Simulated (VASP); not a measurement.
Here is a VASP 6.6.1 calculation.

The input INCAR:

```
PREC = Accurate ; ENCUT = 400
EDIFF = 1E-6 ; ISMEAR = 0
SIGMA = 0.02 ; LREAL = False
LASPH = True ; NELM = 120
ALGO = Normal ; ISIF = 2
LWAVE = False ; LCHARG = False
LDIPOL = True ; IDIPOL = 3
DIPOL = 0.5 0.5 0.500 ; GGA = PE
IVDW = 12 ; NBANDS = 18
GGA_COMPAT = False ; NELMDL = -8
```

The input KPOINTS:

```
Automatic mesh
0
Gamma
  9 9 1
```

File POSCAR:

```
Te2Pt
1.0
    4.1320000000      0.0000000000      0.0000000000
   -2.0660000000      3.5784169684      0.0000000000
    0.0000000000      0.0000000000     32.0000000000
Pt Te
1 2
Direct
    0.0000000000      0.0000000000      0.5000000000
    0.3333333333      0.6666666667      0.5417187500
    0.6666666667      0.3333333333      0.4582812500
```

Potentials or basis: VASP PAW PBE potentials, release 64 (Pt, Te).

The run is started by

```console
$ cat potpaw_PBE.64/Pt/POTCAR potpaw_PBE.64/Te/POTCAR > POTCAR
$ mpirun -np 1 vasp_std > vasp.out
```

Q: Estimate the dispersion energy per atom.

A: -0.322 eV.

Q: Estimate the band gap on the k mesh.

A: 0.71 eV (least direct gap 0.76 eV).

Forces in eV/Å, atoms in the order of the input:
```
Pt   0.000  0.000  0.000
Te   0.000  0.000 -0.080
Te   0.000  0.000  0.080
```

Caveat: spin-orbit coupling is left out, which moves the levels of the heavy elements.

Time and hardware: the PBE+D3(BJ) single point behind this (3 atoms in its input) took 2.5 min on one MPI rank of Intel Xeon 8481C. The host was shared with other jobs, which can slow a run.
